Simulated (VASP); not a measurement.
Here is a VASP 6.6.1 calculation.

INCAR

```
ALGO     = Normal         # electronic algorithm
EDIFF    = 1E-6           # SCF threshold, eV
ENCUT    = 520            # plane-wave cutoff, eV
GGA      = PE             # functional
GGA_COMPAT= F            
ISIF     = 2              # what is computed and relaxed
ISMEAR   = 0              # smearing method
KPAR     = 2            
LASPH    = T              # aspherical terms in the spheres
LCHARG   = F              # write CHGCAR
LREAL    = Auto         
LWAVE    = F              # write WAVECAR
NBANDS   = 182            # bands
NCORE    = 2            
NELECT   = 312.0        
NELM     = 120            # most SCF steps
PREC     = Accurate       # precision mode
SIGMA    = 0.02           # smearing width, eV
```

Contents of KPOINTS:

```
k-points
0
Gamma
  2 2 2
```

File POSCAR:

```
Ba8Ti8O23
1.0
    7.9682000000      0.0000000000      0.0000000000
    0.0000000000      5.6741000000      5.6916000000
    0.0000000000     -5.6741000000      5.6916000000
Ba Ti O
8 8 23
Direct
    0.0028116764      0.0034963145      0.0077107274
    0.0032556914      0.0005640319      0.4984218420
    0.0066032479      0.5063554024      0.0079658781
    0.0059058508      0.5051771330      0.4988719921
    0.4904095028      0.0012295787      0.0085130245
    0.4896601491     -0.0009178385      0.4970215704
    0.4912295123      0.5038766801      0.0061038175
    0.4885853769      0.5049688784      0.4977839504
    0.2420575538      0.2576002531      0.2578744816
    0.2392834015      0.2601834384      0.7584053591
    0.2412810923      0.7590518116      0.2597042499
    0.2414058382      0.7570359804      0.7594946964
    0.7455043799      0.2685730590      0.2697818851
    0.7374979293      0.2308340463      0.7439131249
    0.7418955348      0.7605498248      0.2634775138
    0.7453818930      0.7731543750      0.7628182865
   -0.0018787179      0.2460623090      0.2419208592
    0.2512406817      0.2442667648      0.4868703495
    0.2514352049      0.4921114139      0.2490459057
    0.0044535780      0.2449435520      0.7364040480
    0.2508161191      0.2438211323      0.9909232278
    0.2509096157      0.4919506046      0.7454864957
    0.0053476318      0.7474222582      0.2474765400
    0.2513900254      0.7472157899      0.4932283734
    0.2512595065      0.9935622671      0.2473337903
   -0.0046055571      0.7373016182      0.7459999139
    0.2515678572      0.7503894876      0.9917257348
    0.2513142240      0.9864605993      0.7445580949
    0.5109227931      0.2460769092      0.2414099135
    0.7522308677      0.2671102280      0.5009303933
    0.7526559323      0.4957248552      0.2505150422
    0.5036103511      0.2457040794      0.7357796861
    0.7530520067      0.3251606955      0.9413190290
    0.5053913054      0.7473257651      0.2474600596
    0.7524090761      0.7438534078      0.4997327543
    0.7524227555      0.9945878218      0.2450968012
    0.5133396501      0.7354548798      0.7457412689
    0.7527696343      0.7402064792      0.9886982224
    0.7497609247      1.0009871956      0.7631903643
```

Potentials or basis: VASP PAW PBE potentials, release 64 (Ba_sv, Ti_sv, O).

Launch:

```bash
$ cat potpaw_PBE.64/Ba_sv/POTCAR potpaw_PBE.64/Ti_sv/POTCAR potpaw_PBE.64/O/POTCAR > POTCAR
$ mpirun -np 4 vasp_std > vasp.out
```

What does it give for the largest force?

0.803 eV/Å.

Forces on the atoms (eV/Å):
```
Ba  -0.065  0.060 -0.020
Ba  -0.049  0.019 -0.005
Ba   0.026  0.034 -0.029
Ba  -0.032  0.001 -0.038
Ba   0.082  0.065 -0.025
Ba   0.070  0.018  0.006
Ba  -0.003  0.025 -0.028
Ba   0.060 -0.013 -0.045
Ti   0.005  0.011 -0.076
Ti   0.056  0.022 -0.067
Ti   0.046  0.028 -0.071
Ti   0.017  0.017 -0.065
Ti   0.021  0.042 -0.100
Ti   0.072 -0.003 -0.003
Ti   0.037  0.009 -0.062
Ti   0.021  0.042 -0.104
O    0.006 -0.001  0.051
O   -0.006 -0.017  0.070
O   -0.005  0.064  0.028
O   -0.081  0.064  0.072
O   -0.008  0.001  0.044
O   -0.008  0.036  0.058
O   -0.046  0.026  0.010
O   -0.009  0.000  0.036
O   -0.011  0.039  0.033
O   -0.023  0.011  0.015
O   -0.001 -0.004  0.043
O   -0.006  0.048  0.068
O   -0.044 -0.002  0.049
O   -0.007 -0.038  0.010
O   -0.003  0.062  0.090
O   -0.022  0.066  0.078
O   -0.009 -0.798 -0.083
O   -0.028  0.022  0.004
O   -0.002 -0.042  0.049
O   -0.004  0.037  0.041
O   -0.027  0.002  0.006
O   -0.002 -0.026  0.000
O   -0.020  0.074 -0.041
```

Caveat: the cell carries a net charge on a neutralising background, which shifts energy and pressure.

A run of the PBE single point behind this (39 atoms in its input) took 7.7 min (wall time) on 4 MPI ranks of Intel Xeon Platinum 8488C (Sapphire Rapids). The host was shared with other jobs, which can slow a run.
